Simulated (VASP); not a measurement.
# AlGa3As4 (Amm2) in VASP: a series of runs

The runs below take AlGa3As4 through relaxation of cell and atoms, with PBEsol.

All numbers are computed with VASP 6.6.1; they aren't measurements. Logs are shortened: lines on timing, memory, paths and dates and some standing lists are left out, and cuts for length are marked.

## (1) The cell of the first run

It takes space group Amm2 (No. 38, orthorhombic). The conventional cell has a = 3.999 Å, b = 7.998 Å, c = 11.311 Å, α = 90.00°, β = 90.00°, γ = 90.00°. Within 3.2 Å of Al (site symmetry mm2) lie 4 As at 2.45 Å. Ga (site symmetry m) has 4 As at 2.45 Å within 3.2 Å. Ga (site symmetry mm2) has 4 As at 2.45 Å within 3.2 Å. Within 3.2 Å of As (site symmetry m) lie 3 Ga at 2.45 Å and 1 Al at 2.45 Å. Within 3.2 Å of As (site symmetry mm2) lie 4 Ga at 2.45 Å. As (site symmetry mm2) has 2 Al at 2.45 Å and 2 Ga at 2.45 Å within 3.2 Å.

## (2) Relaxation of cell and atoms, PBEsol

INCAR

```
PREC     = Accurate       # precision mode
ENCUT    = 600            # plane-wave cutoff, eV
EDIFF    = 1E-6           # SCF threshold, eV
ISMEAR   = 0              # smearing method
SIGMA    = 0.03           # smearing width, eV
LREAL    = False          # projectors in reciprocal space
LASPH    = True           # aspherical terms in the spheres
NELM     = 80             # most SCF steps
ALGO     = Normal         # electronic algorithm
ISIF     = 3              # what is computed and relaxed
LWAVE    = False          # write WAVECAR
LCHARG   = False          # write CHGCAR
GGA      = PS             # functional
IBRION   = 2              # ionic algorithm
NSW      = 90             # ionic steps
EDIFFG   = -0.01          # ionic threshold
KPAR     = 4
```

KPOINTS

```
regular mesh
0
Gamma
  6 6 6
```

POSCAR

```
AlGa3As4
1.0
   -5.6554750000      5.6554750000      0.0000000000
   -5.6554750000      0.0000000000      5.6554750000
    0.0000000000      5.6554750000      5.6554750000
Al Ga As
2 6 8
Direct
    0.0000000000      0.0000000000      0.0000000000
    0.5000000000      0.0000000000      0.0000000000
    0.0000000000      0.5000000000      0.0000000000
    0.0000000000      0.0000000000      0.5000000000
    0.5000000000      0.5000000000      0.0000000000
    0.5000000000      0.0000000000      0.5000000000
    0.0000000000      0.5000000000      0.5000000000
    0.5000000000      0.5000000000      0.5000000000
    0.8750000000      0.8750000000      0.3750000000
    0.3750000000      0.8750000000      0.3750000000
    0.8750000000      0.3750000000      0.3750000000
    0.8750000000      0.8750000000      0.8750000000
    0.3750000000      0.3750000000      0.3750000000
    0.3750000000      0.8750000000      0.8750000000
    0.8750000000      0.3750000000      0.8750000000
    0.3750000000      0.3750000000      0.8750000000
```

Potentials or basis: VASP PAW PBE potentials, release 64 (Al, Ga_d, As).

Launch:

```sh
cat potpaw_PBE.64/Al/POTCAR potpaw_PBE.64/Ga_d/POTCAR potpaw_PBE.64/As/POTCAR > POTCAR
mpirun -np 4 vasp_std > vasp.out
```

OUTCAR:

```text
PREC = Accurate
   ENCUT = 600
   EDIFF = 1E-6
   ISMEAR = 0
   LREAL = False
   LASPH = True
   NELM = 80
   ISIF = 3
   GGA = PS
   IBRION = 2
   NSW = 90
   EDIFFG = -0.01

 ion  position               nearest neighbor table
   1  0.000  0.000  0.000-  12 2.45   9 2.45  14 2.45  15 2.45
   2  0.500  0.000  0.000-  14 2.45  12 2.45  10 2.45  16 2.45
   3  0.000  0.500  0.000-  15 2.45  12 2.45  11 2.45  16 2.45
   4  0.000  0.000  0.500-   9 2.45  10 2.45  11 2.45  12 2.45
   5  0.500  0.500  0.000-  16 2.45  14 2.45  15 2.45  13 2.45
   6  0.500  0.000  0.500-  10 2.45   9 2.45  13 2.45  14 2.45
[... 8 lines left out ...]
  15  0.875  0.375  0.875-   3 2.45   1 2.45   5 2.45   7 2.45
  16  0.375  0.375  0.875-   5 2.45   3 2.45   2 2.45   8 2.45

  LATTYP: Found a face centered cubic cell.
 ALAT       =    11.3109500000

  Lattice vectors:

 A1 = (  -5.6554750000,   5.6554750000,   0.0000000000)
 A2 = (  -5.6554750000,   0.0000000000,   5.6554750000)
 A3 = (   0.0000000000,   5.6554750000,   5.6554750000)

Analysis of symmetry for initial positions (statically):
=====================================================================
 Subroutine PRICEL returns following result:

  LATTYP: Found a base centered orthorhombic cell.
 ALAT       =     7.9980494467
 B/A-ratio  =     1.4142135624
 C/A-ratio  =     0.5000000000

  Lattice vectors:

 A1 = (  -2.8277375000,  -2.8277375000,  -5.6554750000)
 A2 = (  -2.8277375000,  -2.8277375000,   5.6554750000)
 A3 = (  -2.8277375000,   2.8277375000,   0.0000000000)

   2 primitive cells build up your supercell.

 Routine SETGRP: Setting up the symmetry group for a
 face centered cubic supercell.

 Subroutine GETGRP returns: Found  4 space group operations
 (whereof  4 operations were pure point group operations)
 out of a pool of 48 trial point group operations.

The static configuration has the point symmetry C_2v.

Analysis of symmetry for dynamics (positions and initial velocities):
=====================================================================
 Subroutine PRICEL returns following result:

  LATTYP: Found a base centered orthorhombic cell.
 ALAT       =     7.9980494467
 B/A-ratio  =     1.4142135624
 C/A-ratio  =     0.5000000000

  Lattice vectors:

 A1 = (  -2.8277375000,  -2.8277375000,  -5.6554750000)
 A2 = (  -2.8277375000,  -2.8277375000,   5.6554750000)
 A3 = (  -2.8277375000,   2.8277375000,   0.0000000000)

   2 primitive cells build up your supercell.

 Routine SETGRP: Setting up the symmetry group for a
 face centered cubic supercell.

 Subroutine GETGRP returns: Found  4 space group operations
 (whereof  4 operations were pure point group operations)
 out of a pool of 48 trial point group operations.

The dynamic configuration has the point symmetry C_2v.

 Subroutine INISYM returns: Found  4 space group operations
 (whereof  4 operations are pure point group operations),
 and found     2 'primitive' translations

----------------------------------------------------------------------------------------

                                     Primitive cell

  volume of cell :     180.8870

  direct lattice vectors                    reciprocal lattice vectors
    -2.827737500 -2.827737500 -5.655475000    -0.088409904 -0.088409904 -0.088409904
    -2.827737500 -2.827737500  5.655475000    -0.088409904 -0.088409904  0.088409904
    -2.827737500  2.827737500  0.000000000    -0.176819807  0.176819807  0.000000000

  length of vectors
     6.926514002  6.926514002  3.999024723     0.153130445  0.153130445  0.250060970

  position of ions in fractional coordinates (direct lattice)
     0.000000000  0.000000000  0.000000000
     0.000000000  0.500000000  0.500000000
     0.500000000  0.000000000  0.500000000
     0.500000000  0.500000000  1.000000000
     0.625000000  0.875000000  1.000000000
     0.625000000  0.375000000  0.500000000
     0.125000000  0.875000000  0.500000000
     0.125000000  0.375000000  1.000000000

  ion indices of the primitive-cell ions
   primitive index   ion index
                 1           1
                 2           3
                 3           4
                 4           7
                 5           9
                 6          11
                 7          12
                 8          15

----------------------------------------------------------------------------------------

 KPOINTS: regular mesh

Automatic generation of k-mesh.
 Grid dimensions read from file:
 generate k-points for:    6    6    6

 Generating k-lattice:

  Cartesian coordinates                     Fractional coordinates (reciprocal lattice)
    -0.014734984  0.014734984 -0.014734984     0.166666667  0.000000000  0.000000000
    -0.014734984 -0.014734984  0.014734984     0.000000000  0.166666667  0.000000000
     0.014734984  0.014734984  0.014734984     0.000000000  0.000000000  0.166666667

  Length of vectors
     0.025521741  0.025521741  0.025521741

  Shift w.r.t. Gamma in fractional coordinates (k-lattice)
     0.000000000  0.000000000  0.000000000

 Subroutine IBZKPT returns following result:
 ===========================================

 Found     46 irreducible k-points:

 Following reciprocal coordinates:
            Coordinates               Weight
  0.000000  0.000000  0.000000      1.000000
  0.166667  0.000000  0.000000      4.000000
  0.000000  0.166667  0.000000      4.000000
  0.333333  0.000000  0.000000      4.000000
  0.000000  0.333333  0.000000      4.000000
  0.500000  0.000000  0.000000      2.000000
[... 16 lines left out ...]
  0.000000 -0.166667  0.166667      2.000000
 -0.333333 -0.166667 -0.166667      2.000000
 [... further k-points ...]
   k-points           NKPTS =     46   k-points in BZ     NKDIM =     46   number of bands    NBANDS=     74
   number of dos      NEDOS =    301   number of ions     NIONS =     16
   total plane-waves  NPLWV = 262144
   dimension x,y,z NGX =    64 NGY =   64 NGZ =   64
   dimension x,y,z NGXF=   128 NGYF=  128 NGZF=  128
   ions per type =               2   6   8
   NGX,Y,Z   is equivalent  to a cutoff of  13.30, 13.30, 13.30 a.u.
   NGXF,Y,Z  is equivalent  to a cutoff of  26.61, 26.61, 26.61 a.u.
 SYSTEM =  unknown system
   PREC   = accura    normal or accurate (medium, high low for compatibility)
   ISTART =      0    job   : 0-new  1-cont  2-samecut
   ICHARG =      2    charge: 1-file 2-atom 10-const
   ISPIN  =      1    spin polarized calculation?
   LNONCOLLINEAR =      F non collinear calculations
   LSORBIT =      F    spin-orbit coupling
   LASPH  =      T    aspherical Exc in radial PAW
   ENCUT  =  600.0 eV  44.10 Ry    6.64 a.u.  15.97 15.97 15.97*2*pi/ulx,y,z
   NELM   =     80;   NELMIN=  2; NELMDL= -5     # of ELM steps
   EDIFF  = 0.1E-05   stopping-criterion for ELM
   LREAL  =      F    real-space projection
   EDIFFG = -.1E-01   stopping-criterion for IOM
   NSW    =     90    number of steps for IOM
   IBRION =      2    ionic relax: 0-MD 1-quasi-New 2-CG
   NFREE  =      1    steps in history (QN), initial steepest desc. (CG)
   ISIF   =      3    stress and relaxation
   ISYM   =      2    0-nonsym 1-usesym 2-fastsym
   POTIM  = 0.5000    time-step for ionic-motion
   TEBEG  =    0.0;   TEEND  =   0.0 temperature during run
   PSTRESS=    0.0 pullay stress
   NELECT =     124.0000    total number of electrons
   NUPDOWN=      -1.0000    fix difference up-down
   EMIN   =  10.00;   EMAX   =-10.00  energy-range for DOS
   EFERMI =   0.00;   METHOD = LEGACY
   ISMEAR =     0;   SIGMA  =   0.03  broadening in eV -4-tet -1-fermi 0-gaus
   EFERMI_NEDOS =   21; number of points for ismear=-14 and -15
   IALGO  =     38    algorithm
   IMIX   =      4    mixing-type and parameters
     AMIX     =   0.40;   BMIX     =  1.00
     AMIX_MAG =   1.60;   BMIX_MAG =  1.00
  volume/ion in A,a.u.               =      22.61       152.59
  Fermi-wavevector in a.u.,A,eV,Ry     =   1.145697  2.165053 17.859290  1.312621
  Thomas-Fermi vector in A             =   2.282384
   LORBIT       =      0    0 simple, 1 ext, 2 COOP (PROOUT), +10 PAW based schemes
   GGA     = PS    functional components
   LHFCALC =     F    Hartree Fock is set to
   AEXX    =    0.0000 exact exchange contribution
   IVDW    =     0    specifies the selected vdW correction
   LEPSILON=     F    determine dielectric tensor
   LRPA    =     F    only Hartree local field effects (RPA)
 conjugate gradient relaxation of ions
 non-spin polarized calculation
 Gauss-broadening in eV      SIGMA  =   0.03
  energy-cutoff  :      600.00
  volume of cell :      361.77
 maximum number of plane-waves:     12150
   NGX = 31   NGY = 31   NGZ = 31

--------------------------------------- Ionic step        1  -------------------------------------------

 number of electron     124.0000064 magnetization

 Free energy of the ion-electron system (eV)
  ---------------------------------------------------
  ext. energy  EPLUGINS =         0.00000000
  ---------------------------------------------------
  free energy    TOTEN  =       -74.63778607 eV

  energy without entropy =      -74.63778607  energy(sigma->0) =      -74.63778607

------------------------ aborting loop because EDIFF is reached ----------------------------------------

  FORCE on cell =-STRESS in cart. coord.  units (eV):
  Direction    XX          YY          ZZ          XY          YZ          ZX
  --------------------------------------------------------------------------------------
  -------------------------------------------------------------------------------------
  Total        1.1316955      1.1316955      1.1074098      0.0264272      0.0000000      0.0000000
  in kB        5.0119059      5.0119059      4.9043526      0.1170372      0.0000000      0.0000000
  external PRESSURE =       4.9760548 kB  Pullay stress =       0.0000000 kB
[... 185 lines left out ...]
  energy  without entropy=      -74.6418461831  energy(sigma->0) =      -74.64184618

--------------------------------------- Ionic step        5  -------------------------------------------

 number of electron     124.0000062 magnetization

 Free energy of the ion-electron system (eV)
  ---------------------------------------------------
  ext. energy  EPLUGINS =         0.00000000
  ---------------------------------------------------
  free energy    TOTEN  =       -74.64192527 eV

  energy without entropy =      -74.64192527  energy(sigma->0) =      -74.64192527

 E-fermi :   3.8622     XC(G=0):  -9.5993

 val. band max:        3.7421844931   @ k =   0.0000   0.0000   0.0000
 cond. band min:       4.3768830329   @ k =   0.0000   0.0000   0.0000
 fundamental gap:      0.6346985398
 Fermi energy:         3.8622220252

 k-point     1 :       0.0000    0.0000    0.0000
  band No.  band energies     occupation
      1     -11.0202      2.00000
      2     -11.0176      2.00000
      3     -10.9998      2.00000
      4     -10.9848      2.00000
      5     -10.9761      2.00000
      6     -10.9701      2.00000
[... 1837 lines left out ...]
     73       7.0228      0.00000
     74       7.6243      0.00000

 [... further k-points ...]
[... 5 lines left out ...]
  --------------------------------------------------------------------------------------
  -------------------------------------------------------------------------------------
  Total        0.0353210      0.0353210      0.0182230     -0.0123902      0.0000000     -0.0000000
  in kB        0.1553573      0.1553573      0.0801528     -0.0544977      0.0000000     -0.0000000
  external PRESSURE =       0.1302892 kB  Pullay stress =       0.0000000 kB
[... 31 lines left out ...]
  FREE ENERGIE OF THE ION-ELECTRON SYSTEM (eV)
  ---------------------------------------------------
  free  energy   TOTEN  =       -74.6419252659 eV

  energy  without entropy=      -74.6419252659  energy(sigma->0) =      -74.64192527

 reached required accuracy - stopping structural energy minimisation
```

Run time: 18 min. Hardware: 4 MPI ranks of AMD EPYC 9R45 (Zen 5), shared host; peak memory 1.4 GiB.

What came out:

```yaml
Free_energy: -74.6419 eV
Relaxed_volume: 22.77 Å³/atom
Relaxed_cell: a = 8.016 Å, b = 8.016 Å, c = 8.016 Å, α = 60.00°, β = 60.00°, γ = 60.00°
Space_group_after_relaxing_to_0.1_Å: Amm2 (No. 38)
Energy_gained_by_relaxing: 0.3 meV/atom
Ionic_steps: 5
Pressure_after_relaxing: 0.0 GPa
Largest_force_after_relaxing: 0.008 eV/Å
Band_gap_on_the_k_mesh: 0.63 eV
```

Forces on the atoms (eV/Å):
```
Al   0.000  0.000 -0.008
Al   0.000  0.000 -0.008
Ga  -0.004 -0.004  0.000
Ga   0.004  0.004  0.000
Ga  -0.004 -0.004  0.000
Ga   0.004  0.004  0.000
Ga   0.000  0.000  0.004
Ga   0.000  0.000  0.004
As  -0.001 -0.001  0.001
As  -0.001 -0.001  0.001
As   0.000  0.000  0.000
As   0.000  0.000  0.001
As   0.000  0.000  0.000
As   0.000  0.000  0.001
As   0.001  0.001  0.001
As   0.001  0.001  0.001
```

The path:
| step | energy change (eV) | largest force (eV/Å) | pressure (GPa) | volume (Å³) |
| --- | --- | --- | --- | --- |
| 1 | 0.0000 | 0.0389 | 0.50 | 361.77 |
| 2 | -0.0033 | 0.0117 | -0.21 | 365.46 |
| 3 | -0.0041 | 0.0191 | -0.02 | 364.33 |
| 4 | -0.0041 | 0.0194 | 0.01 | 364.28 |
| 5 | -0.0041 | 0.0085 | 0.01 | 364.26 |

Final structure:
```xyz
16
Lattice="-5.6685 5.6685 0.0000 -5.6686 -0.0001 5.6680 0.0001 5.6686 5.6680" Properties=species:S:1:pos:R:3 pbc="T T T"
Al   -5.6685    5.6685   11.3339
Al   -8.5027    8.5027   11.3339
Ga   -2.8355    5.6673    8.5020
Ga   -5.6673    2.8355    8.5020
Ga   -5.6697    8.5015    8.5020
Ga   -8.5015    5.6697    8.5020
Ga   -8.5027    8.5027    5.6694
Ga   -5.6685    5.6685    5.6694
As   -9.9196    7.0859    7.0853
As   -7.0853    4.2516    7.0853
As   -7.0856    7.0856    4.2511
As   -9.9199    9.9199    9.9192
As   -4.2514    4.2514    4.2511
As   -7.0856    7.0856    9.9192
As   -7.0859    9.9196    7.0853
As   -4.2516    7.0853    7.0853
```

Caveat: the PAW data sets were made with another functional, which shifts forces and pressure a little.

## (3) Relaxation of cell and atoms, PBEsol

This run uses another cell than the first one, of 22.77 Å³/atom.

INCAR: that of step 2 with these lines changed.

```diff
@@ -2,3 +2,3 @@
 ENCUT    = 600            # plane-wave cutoff, eV
-EDIFF    = 1E-6           # SCF threshold, eV
+EDIFF    = 1E-7           # SCF threshold, eV
 ISMEAR   = 0              # smearing method
@@ -15,3 +15,3 @@
 NSW      = 90             # ionic steps
-EDIFFG   = -0.01          # ionic threshold
+EDIFFG   = -0.005         # ionic threshold
 KPAR     = 4
```

KPOINTS is that of step 2.

POSCAR

```
AlGa3As4                                
1.0
   -5.6684925942      5.6684925942      0.0000000000
   -5.6685873820     -0.0000947879      5.6680248064
    0.0000947879      5.6685873820      5.6680248064
  Al              Ga              As            
     2     6     8
Direct
     0.0001877071361747    0.9998122928638253    0.9998122928638253
     0.5001877071361747    0.9998122928638253    0.9998122928638253
     0.0000006142422172    0.5002210715945216    0.9997776999210440
     0.0000006142422172    0.9997776999210440    0.5002210715945216
     0.5000006142422173    0.5002210715945216    0.9997776999210440
     0.5000006142422173    0.9997776999210440    0.5002210715945216
     0.9998763881035486    0.5001236118964514    0.5001236118964514
     0.4998763881035487    0.5001236118964514    0.5001236118964514
     0.8749763505963231    0.8749659117498940    0.3750813870574599
     0.3749763505963231    0.8749659117498940    0.3750813870574599
     0.8749916093583443    0.3750083906416557    0.3750083906416557
     0.8749903657248520    0.8750096342751480    0.8750096342751480
     0.3749916093583443    0.3750083906416557    0.3750083906416557
     0.3749903657248519    0.8750096342751480    0.8750096342751480
     0.8749763505963231    0.3750813870574599    0.8749659117498940
     0.3749763505963231    0.3750813870574599    0.8749659117498940
```

Potentials or basis: VASP PAW PBE potentials, release 64 (Al, Ga_d, As).

Launch:

```sh
cat potpaw_PBE.64/Al/POTCAR potpaw_PBE.64/Ga_d/POTCAR potpaw_PBE.64/As/POTCAR > POTCAR
mpirun -np 4 vasp_std > vasp.out
```

Run time: 9.2 min. Hardware: 4 MPI ranks of AMD EPYC 9R45 (Zen 5), shared host; peak memory 1.4 GiB.

It converged, with:

- Free energy: -74.6422 eV
- Energy gained by relaxing: 0.0 meV/atom
- Ionic steps: 2
- Pressure after relaxing: 0.0 GPa
- Largest force after relaxing: 0.004 eV/Å
- Band gap on the k mesh: 0.64 eV

Forces on the atoms (eV/Å):
```
Al   0.000  0.000 -0.004
Al   0.000  0.000 -0.004
Ga  -0.002 -0.002  0.000
Ga   0.002  0.002  0.000
Ga  -0.002 -0.002  0.000
Ga   0.002  0.002  0.000
Ga   0.000  0.000  0.002
Ga   0.000  0.000  0.002
As  -0.001 -0.001  0.000
As  -0.001 -0.001  0.000
As   0.000  0.000  0.000
As   0.000  0.000  0.000
As   0.000  0.000  0.000
As   0.000  0.000  0.000
As   0.001  0.001  0.000
As   0.001  0.001  0.000
```

Final structure:
```
CELL_PARAMETERS angstrom
-5.66855 5.66855 0.00000
-5.66857 -0.00002 5.66781
0.00002 5.66857 5.66781
ATOMIC_POSITIONS crystal
Al 0.00022 0.99978 0.99978
Al 0.50022 0.99978 0.99978
Ga 0.00000 0.50026 0.99973
Ga 0.00000 0.99973 0.50026
Ga 0.50000 0.50026 0.99973
Ga 0.50000 0.99973 0.50026
Ga 0.99985 0.50015 0.50015
Ga 0.49985 0.50015 0.50015
As 0.87497 0.87498 0.37508
As 0.37497 0.87498 0.37508
As 0.87499 0.37501 0.37501
As 0.87499 0.87501 0.87501
As 0.37499 0.37501 0.37501
As 0.37499 0.87501 0.87501
As 0.87497 0.37508 0.87498
As 0.37497 0.37508 0.87498
```

Levels at points of the mesh, in eV from the valence-band top:
```csv
k point,band 58,band 59,band 60,band 61,band 62,band 63,band 64,band 65,band 66,band 67
"(0.00, 0.00, 0.00)",-1.04,-1.04,-0.01,-0.01,0.00,0.64,0.94,0.97,1.24,1.31
"(0.50, 0.00, 0.00)",-1.91,-0.63,-0.63,-0.63,-0.63,1.59,1.59,2.08,2.08,2.09
"(0.00, 0.50, 0.00)",-1.89,-0.70,-0.69,-0.56,-0.56,1.47,1.71,1.96,2.19,2.19
"(0.50, 0.50, 0.00)",-1.60,-1.16,-1.16,-1.12,-1.12,2.02,2.02,2.70,2.70,2.93
"(0.00, 0.50, 0.50)",-1.55,-1.14,-1.14,-1.13,-1.13,1.93,2.11,2.75,2.76,2.85
```

Caveat: the PAW data sets were made with another functional, which shifts forces and pressure a little.
